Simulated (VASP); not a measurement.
Crystal: Fe.

```xyz
1
Lattice="-1.3808 1.3808 1.3808 1.3808 -1.3808 1.3808 1.3808 1.3808 -1.3808" Properties=species:S:1:pos:R:3 pbc="T T T"
Fe    0.0000    0.0000    0.0000
```

Base run:

```yaml
Program: VASP 6.6.1
Functional: PBE
Potentials_or_basis: VASP PAW PBE potentials, release 64 (Fe)
Cutoff: 600 eV
k_mesh: 16 × 16 × 16
Occupations: gaussian, width 0.6 eV
Spin: no spin polarisation
```

Its results: band gap on the k mesh zero (bands 4 and 5 overlap by 2.03 eV); pressure 3.3 GPa.

Q: The run is repeated on the same cell with these changes: occupations from gaussian, width 0.6 eV to gaussian, width 0.01 eV. What comes out?

A: Band gap on the k mesh zero (bands 4 and 5 overlap by 2.03 eV); pressure -1.7 GPa.

Caveats: the run has no spin polarisation; the cell stands under pressure (at least some runs); so wide a smearing shifts energies and pressures (at least some runs).

Timing: of two timed runs behind this (PBE single point), the shorter took 12 s of wall time and the longer 20 s, on one MPI rank of Intel Xeon Platinum 8375C (Ice Lake). Launch command: `mpirun -np 1 vasp_std > vasp.out`. The hosts were shared, so the times are rough.
